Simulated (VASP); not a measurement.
Set up this calculation in VASP 6.6.1, as the native input.

| Property | Result |
| --- | --- |
| Task | single point |
| Functional | PBE |
| Dispersion | D3(BJ) |
| Potentials or basis | VASP PAW PBE potentials, release 64 (Pt, Se) |
| Cutoff | 400 eV |
| k mesh | 9 × 9 × 1 |
| Occupations | gaussian, width 0.05 eV |
| Spin | collinear spin, zero start |
| Starting moments | [0.0, 0.0, 0.0, 0.0, 0.0, 0.0] μB |
| Dipole correction | yes |
| Further INCAR settings | ALGO = Normal; EDIFF = 1e-06; NBANDS = 35; NELMDL = -8 |

The structure of PtSe2 lies in POSCAR:

```
PtSe2
1.0
    3.7061791855      0.0000000000      0.0000000000
   -1.8530895928      3.2096453256      0.0000000000
    0.0000000000      0.0000000000     22.8002038144
Pt Se
2 4
Direct
    0.0000000000      0.0000000000      0.2554824071
    1.0000000000      1.1666666667      0.5212739745
    0.3333333333      0.6666666667      0.3135981575
    0.6666666667      0.3333333333      0.1973666567
    0.6666666667      0.5000000000      0.5793897248
    0.3333333333      0.8333333333      0.4631582241
```

The input as run:

INCAR

```
ALGO = Normal ; DIPOL = 0.5 0.5 0.388
EDIFF = 1E-6 ; ENCUT = 400
GGA = PE ; GGA_COMPAT = F
IDIPOL = 3 ; ISIF = 2
ISMEAR = 0 ; ISPIN = 2
IVDW = 12 ; LASPH = T
LCHARG = F ; LDIPOL = T
LMAXMIX = 4 ; LORBIT = 11
LREAL = F ; LWAVE = F
MAGMOM = 0 0 0 0 0 0 ; NBANDS = 35
NELM = 200 ; NELMDL = -8
PREC = Accurate ; SIGMA = 0.05
```

KPOINTS

```
k-points
0
Gamma
  9 9 1
```

Potentials or basis: VASP PAW PBE potentials, release 64 (Pt, Se).

Command:

```sh
$ cat potpaw_PBE.64/Pt/POTCAR potpaw_PBE.64/Se/POTCAR > POTCAR
$ mpirun -np 1 vasp_std > vasp.out
```

Results of the run:

The largest force is 0.094 eV/Å and the band gap on the k mesh is 0.79 eV (least direct gap 0.98 eV). The net moment is 0.00 μB per cell. The valence electrons inside the program's atomic spheres are Pt 9.37; Se 3.79, 3.78 (each value once) and the dispersion energy per atom is -0.347 eV.

Caveat: spin-orbit coupling is left out, which moves the levels of the heavy elements.

Run time: 13 min on 1 thread of Oxide Virtual Turin-like Processor, with other jobs on the host, peak memory 0.44 GiB.
